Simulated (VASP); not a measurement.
# GaN (F-43m) in VASP: single point with r2SCAN

Aim: the single point of GaN with r2SCAN.

Program: VASP 6.6.1. These are calculated values, not measurements. Logs are shortened: lines on timing, memory, paths and dates and some standing lists are left out, and cuts for length are marked.

## 1. The cell of the first run

The structure is cubic, space group F-43m (No. 216). The conventional cell has a = 4.499 Å, b = 4.499 Å, c = 4.499 Å, α = 90.00°, β = 90.00°, γ = 90.00°. Within 2.6 Å of Ga (site symmetry -43m) lie 4 N at 1.95 Å. Within 2.6 Å of N (site symmetry -43m) lie 4 Ga at 1.95 Å.

## 2. Single point, r2SCAN

The input, POSCAR:

```
GaN
1.0
    8.9973620000      0.0000000000      0.0000000000
    0.0000000000      8.9973620000      0.0000000000
    0.0000000000      0.0000000000      8.9973620000
Ga N
32 32
Direct
    0.0000000000      0.0000000000      0.0000000000
    0.0000000000      0.0000000000      0.5000000000
    0.0000000000      0.5000000000      0.0000000000
    0.0000000000      0.5000000000      0.5000000000
    0.5000000000      0.0000000000      0.0000000000
    0.5000000000      0.0000000000      0.5000000000
    0.5000000000      0.5000000000      0.0000000000
    0.5000000000      0.5000000000      0.5000000000
    0.2500000000      0.2500000000      0.0000000000
    0.2500000000      0.2500000000      0.5000000000
    0.2500000000      0.7500000000      0.0000000000
    0.2500000000      0.7500000000      0.5000000000
    0.7500000000      0.2500000000      0.0000000000
    0.7500000000      0.2500000000      0.5000000000
    0.7500000000      0.7500000000      0.0000000000
    0.7500000000      0.7500000000      0.5000000000
    0.2500000000      0.0000000000      0.2500000000
    0.2500000000      0.0000000000      0.7500000000
    0.2500000000      0.5000000000      0.2500000000
    0.2500000000      0.5000000000      0.7500000000
    0.7500000000      0.0000000000      0.2500000000
    0.7500000000      0.0000000000      0.7500000000
    0.7500000000      0.5000000000      0.2500000000
    0.7500000000      0.5000000000      0.7500000000
    0.0000000000      0.2500000000      0.2500000000
    0.0000000000      0.2500000000      0.7500000000
    0.0000000000      0.7500000000      0.2500000000
    0.0000000000      0.7500000000      0.7500000000
    0.5000000000      0.2500000000      0.2500000000
    0.5000000000      0.2500000000      0.7500000000
    0.5000000000      0.7500000000      0.2500000000
    0.5000000000      0.7500000000      0.7500000000
    0.1250000000      0.1250000000      0.1250000000
    0.1250000000      0.1250000000      0.6250000000
    0.1250000000      0.6250000000      0.1250000000
    0.1250000000      0.6250000000      0.6250000000
    0.6250000000      0.1250000000      0.1250000000
    0.6250000000      0.1250000000      0.6250000000
    0.6250000000      0.6250000000      0.1250000000
    0.6250000000      0.6250000000      0.6250000000
    0.3750000000      0.3750000000      0.1250000000
    0.3750000000      0.3750000000      0.6250000000
    0.3750000000      0.8750000000      0.1250000000
    0.3750000000      0.8750000000      0.6250000000
    0.8750000000      0.3750000000      0.1250000000
    0.8750000000      0.3750000000      0.6250000000
    0.8750000000      0.8750000000      0.1250000000
    0.8750000000      0.8750000000      0.6250000000
    0.3750000000      0.1250000000      0.3750000000
    0.3750000000      0.1250000000      0.8750000000
    0.3750000000      0.6250000000      0.3750000000
    0.3750000000      0.6250000000      0.8750000000
    0.8750000000      0.1250000000      0.3750000000
    0.8750000000      0.1250000000      0.8750000000
    0.8750000000      0.6250000000      0.3750000000
    0.8750000000      0.6250000000      0.8750000000
    0.1250000000      0.3750000000      0.3750000000
    0.1250000000      0.3750000000      0.8750000000
    0.1250000000      0.8750000000      0.3750000000
    0.1250000000      0.8750000000      0.8750000000
    0.6250000000      0.3750000000      0.3750000000
    0.6250000000      0.3750000000      0.8750000000
    0.6250000000      0.8750000000      0.3750000000
    0.6250000000      0.8750000000      0.8750000000
```

The input, INCAR.step1:

```
PREC = Accurate ; ENCUT = 520
ISMEAR = -1 ; SIGMA = 0.05
LREAL = Auto ; LASPH = True
NELM = 60 ; NBANDS = 326
GGA = PE ; ALGO = Normal
EDIFF = 1E-4 ; LWAVE = True
LCHARG = False
```

The input, INCAR.step2:

```
PREC = Accurate ; ENCUT = 520
EDIFF = 1E-6 ; ISMEAR = -1
SIGMA = 0.05 ; LREAL = Auto
LASPH = True ; NELM = 60
ALGO = Normal ; ISIF = 2
LWAVE = False ; LCHARG = True
METAGGA = R2SCAN ; LMIXTAU = True
LELF = True ; LVHAR = True
NBANDS = 326 ; ISTART = 1
```

The input, KPOINTS:

```
regular mesh
0
Gamma
  1 1 1
```

Potentials or basis: VASP PAW PBE potentials, release 64 (Ga_d, N).

The run is started by

```sh
$ cat potpaw_PBE.64/Ga_d/POTCAR potpaw_PBE.64/N/POTCAR > POTCAR
$ cp INCAR.step1 INCAR
$ mpirun -np 1 vasp_gam > vasp.out
$ cp INCAR.step2 INCAR
$ mpirun -np 1 vasp_gam > vasp.out
```

OUTCAR:

```text
PREC = Accurate
   ENCUT = 520
   EDIFF = 1E-6
   ISMEAR = -1
   LREAL = Auto
   LASPH = True
   NELM = 60
   ISIF = 2
   METAGGA = R2SCAN
   ISTART = 1

 ion  position               nearest neighbor table
   1  0.000  0.000  0.000-  33 1.95  47 1.95  54 1.95  60 1.95
   2  0.000  0.000  0.500-  34 1.95  48 1.95  53 1.95  59 1.95
   3  0.000  0.500  0.000-  35 1.95  45 1.95  56 1.95  58 1.95
   4  0.000  0.500  0.500-  36 1.95  46 1.95  55 1.95  57 1.95
   5  0.500  0.000  0.000-  37 1.95  43 1.95  50 1.95  64 1.95
   6  0.500  0.000  0.500-  38 1.95  44 1.95  49 1.95  63 1.95
[... 56 lines left out ...]
  63  0.625  0.875  0.375-   6 1.95  16 1.95  21 1.95  31 1.95
  64  0.625  0.875  0.875-   5 1.95  15 1.95  22 1.95  32 1.95

  LATTYP: Found a simple cubic cell.
 ALAT       =     8.9973620000

  Lattice vectors:

 A1 = (   8.9973620000,   0.0000000000,   0.0000000000)
 A2 = (   0.0000000000,   8.9973620000,   0.0000000000)
 A3 = (   0.0000000000,   0.0000000000,   8.9973620000)

Analysis of symmetry for initial positions (statically):
=====================================================================
 Subroutine PRICEL returns following result:

  LATTYP: Found a face centered cubic cell.
 ALAT       =     4.4986810000

  Lattice vectors:

 A1 = (   2.2493405000,  -2.2493405000,   0.0000000000)
 A2 = (   2.2493405000,   0.0000000000,   2.2493405000)
 A3 = (   0.0000000000,  -2.2493405000,   2.2493405000)

  32 primitive cells build up your supercell.

 Routine SETGRP: Setting up the symmetry group for a
 simple cubic supercell.

 Subroutine GETGRP returns: Found 24 space group operations
 (whereof 24 operations were pure point group operations)
 out of a pool of 48 trial point group operations.

The static configuration has the point symmetry T_d .

Analysis of symmetry for dynamics (positions and initial velocities):
=====================================================================
 Subroutine PRICEL returns following result:

  LATTYP: Found a face centered cubic cell.
 ALAT       =     4.4986810000

  Lattice vectors:

 A1 = (   2.2493405000,  -2.2493405000,   0.0000000000)
 A2 = (   2.2493405000,   0.0000000000,   2.2493405000)
 A3 = (   0.0000000000,  -2.2493405000,   2.2493405000)

  32 primitive cells build up your supercell.

 Routine SETGRP: Setting up the symmetry group for a
 simple cubic supercell.

 Subroutine GETGRP returns: Found 24 space group operations
 (whereof 24 operations were pure point group operations)
 out of a pool of 48 trial point group operations.

The dynamic configuration has the point symmetry T_d .

 Subroutine INISYM returns: Found 24 space group operations
 (whereof 24 operations are pure point group operations),
 and found    32 'primitive' translations

----------------------------------------------------------------------------------------

                                     Primitive cell

  volume of cell :      22.7612

  direct lattice vectors                    reciprocal lattice vectors
     2.249340500 -2.249340500  0.000000000     0.222287377 -0.222287377 -0.222287377
     2.249340500  0.000000000  2.249340500     0.222287377  0.222287377  0.222287377
     0.000000000 -2.249340500  2.249340500    -0.222287377 -0.222287377  0.222287377

  length of vectors
     3.181047841  3.181047841  3.181047841     0.385013031  0.385013031  0.385013031

  position of ions in fractional coordinates (direct lattice)
     0.000000000  0.000000000  0.000000000
     0.750000000  0.750000000  0.750000000

  ion indices of the primitive-cell ions
   primitive index   ion index
                 1           1
                 2          33

----------------------------------------------------------------------------------------

 KPOINTS: regular mesh

Automatic generation of k-mesh.
 Grid dimensions read from file:
 generate k-points for:    1    1    1

 Generating k-lattice:

  Cartesian coordinates                     Fractional coordinates (reciprocal lattice)
     0.111143689  0.000000000  0.000000000     1.000000000  0.000000000  0.000000000
     0.000000000  0.111143689  0.000000000     0.000000000  1.000000000  0.000000000
     0.000000000  0.000000000  0.111143689     0.000000000  0.000000000  1.000000000

  Length of vectors
     0.111143689  0.111143689  0.111143689

  Shift w.r.t. Gamma in fractional coordinates (k-lattice)
     0.000000000  0.000000000  0.000000000

 Subroutine IBZKPT returns following result:
 ===========================================

 Found      1 irreducible k-points:

 Following reciprocal coordinates:
            Coordinates               Weight
  0.000000  0.000000  0.000000      1.000000
   k-points           NKPTS =      1   k-points in BZ     NKDIM =      1   number of bands    NBANDS=    326
   number of dos      NEDOS =    301   number of ions     NIONS =     64
   total plane-waves  NPLWV = 343000
   dimension x,y,z NGX =    70 NGY =   70 NGZ =   70
   dimension x,y,z NGXF=   140 NGYF=  140 NGZF=  140
   ions per type =              32  32
   NGX,Y,Z   is equivalent  to a cutoff of  12.93, 12.93, 12.93 a.u.
   NGXF,Y,Z  is equivalent  to a cutoff of  25.87, 25.87, 25.87 a.u.
 SYSTEM =  unknown system
   PREC   = accura    normal or accurate (medium, high low for compatibility)
   ISTART =      1    job   : 0-new  1-cont  2-samecut
   ICHARG =      0    charge: 1-file 2-atom 10-const
   ISPIN  =      1    spin polarized calculation?
   LNONCOLLINEAR =      F non collinear calculations
   LSORBIT =      F    spin-orbit coupling
   LASPH  =      T    aspherical Exc in radial PAW
   ENCUT  =  520.0 eV  38.22 Ry    6.18 a.u.  16.73 16.73 16.73*2*pi/ulx,y,z
   NELM   =     60;   NELMIN=  2; NELMDL=  0     # of ELM steps
   EDIFF  = 0.1E-05   stopping-criterion for ELM
   LREAL  =      T    real-space projection
   EDIFFG = 0.1E-04   stopping-criterion for IOM
   NSW    =      0    number of steps for IOM
   IBRION =     -1    ionic relax: 0-MD 1-quasi-New 2-CG
   NFREE  =      0    steps in history (QN), initial steepest desc. (CG)
   ISIF   =      2    stress and relaxation
   ISYM   =      2    0-nonsym 1-usesym 2-fastsym
   POTIM  = 0.5000    time-step for ionic-motion
   TEBEG  =    0.0;   TEEND  =   0.0 temperature during run
   PSTRESS=    0.0 pullay stress
   NELECT =     576.0000    total number of electrons
   NUPDOWN=      -1.0000    fix difference up-down
   EMIN   =  10.00;   EMAX   =-10.00  energy-range for DOS
   EFERMI =   0.00;   METHOD = LEGACY
   ISMEAR =    -1;   SIGMA  =   0.05  broadening in eV -4-tet -1-fermi 0-gaus
   EFERMI_NEDOS =   21; number of points for ismear=-14 and -15
   IALGO  =     38    algorithm
   IMIX   =      4    mixing-type and parameters
     AMIX     =   0.40;   BMIX     =  1.00
     AMIX_MAG =   1.60;   BMIX_MAG =  1.00
  volume/ion in A,a.u.               =      11.38        76.80
  Fermi-wavevector in a.u.,A,eV,Ry     =   1.513911  2.860878 31.183571  2.291928
  Thomas-Fermi vector in A             =   2.623639
   LORBIT       =      0    0 simple, 1 ext, 2 COOP (PROOUT), +10 PAW based schemes
   METAGGA = R2SCAN    functional components
   LHFCALC =     F    Hartree Fock is set to
   AEXX    =    0.0000 exact exchange contribution
   IVDW    =     0    specifies the selected vdW correction
   LEPSILON=     F    determine dielectric tensor
   LRPA    =     F    only Hartree local field effects (RPA)
 non-spin polarized calculation
  energy-cutoff  :      520.00
  volume of cell :      728.36
 maximum number of plane-waves:      9775
 NGX is ok and might be reduce to    70

 number of electron     575.9999935 magnetization

 Free energy of the ion-electron system (eV)
  ---------------------------------------------------
  ext. energy  EPLUGINS =         0.00000000
  ---------------------------------------------------
  free energy    TOTEN  =      -698.79780411 eV

  energy without entropy =     -698.79780411  energy(sigma->0) =     -698.79780411

 E-fermi :   6.2159     XC(G=0): -12.6595

 val. band max:        5.1191800486   @ k =   0.0000   0.0000   0.0000
 cond. band min:       7.2576060385   @ k =   0.0000   0.0000   0.0000
 fundamental gap:      2.1384259899
 Fermi energy:         6.2158619241

 k-point     1 :       0.0000    0.0000    0.0000
  band No.  band energies     occupation
      1     -11.6682      2.00000
      2     -10.9371      2.00000
      3     -10.9371      2.00000
      4     -10.9371      2.00000
      5     -10.9371      2.00000
      6     -10.9371      2.00000
[... 292 lines left out ...]
    299      10.2949      0.00000
    300      10.2949      0.00000
 [bands above 300 left out]

------------------------ aborting loop because EDIFF is reached ----------------------------------------

  FORCE on cell =-STRESS in cart. coord.  units (eV):
  Direction    XX          YY          ZZ          XY          YZ          ZX
  --------------------------------------------------------------------------------------
  -------------------------------------------------------------------------------------
  Total        3.8971594      3.8971594      3.8971594      0.0000000      0.0000000      0.0000000
  in kB        8.5726120      8.5726120      8.5726120      0.0000000      0.0000000      0.0000000
  external PRESSURE =       8.5726120 kB  Pullay stress =       0.0000000 kB

 VOLUME and BASIS-vectors are now :
 -----------------------------------------------------------------------------
  energy-cutoff  :      520.00
  volume of cell :      728.36
      direct lattice vectors                 reciprocal lattice vectors
     8.997362000  0.000000000  0.000000000     0.111143689  0.000000000  0.000000000
     0.000000000  8.997362000  0.000000000     0.000000000  0.111143689  0.000000000
     0.000000000  0.000000000  8.997362000     0.000000000  0.000000000  0.111143689

 POSITION                                       TOTAL-FORCE (eV/Angst)
 -----------------------------------------------------------------------------------
      0.00000      0.00000      0.00000         0.000000     -0.000000      0.000000
      0.00000      0.00000      4.49868         0.000000     -0.000000      0.000000
      0.00000      4.49868      0.00000         0.000000     -0.000000      0.000000
      0.00000      4.49868      4.49868         0.000000     -0.000000      0.000000
      4.49868      0.00000      0.00000         0.000000     -0.000000      0.000000
      4.49868      0.00000      4.49868         0.000000     -0.000000      0.000000
[... 56 lines left out ...]
      5.62335      7.87269      3.37401        -0.000000      0.000000     -0.000000
      5.62335      7.87269      7.87269        -0.000000      0.000000     -0.000000
 -----------------------------------------------------------------------------------
    total drift:                               -0.000003     -0.000003     -0.000000

  FREE ENERGIE OF THE ION-ELECTRON SYSTEM (eV)
  ---------------------------------------------------
  free  energy   TOTEN  =      -698.7978041142 eV

  energy  without entropy=     -698.7978041102  energy(sigma->0) =     -698.79780411
```

It took 38 min on 1 thread of Oxide Virtual Turin-like, shared host; peak memory 0.84 GiB.

What came out:

| Property | Result |
| --- | --- |
| Free energy | -698.7978 eV |
| Pressure | 0.9 GPa |
| Band gap on the k mesh | 2.14 eV |

Caveat: the k points lie up to 0.70 Å⁻¹ apart; the PAW data sets were made with another functional, which shifts forces and pressure a little; an odd mesh through Γ misses points on the zone boundary, where band edges can lie.
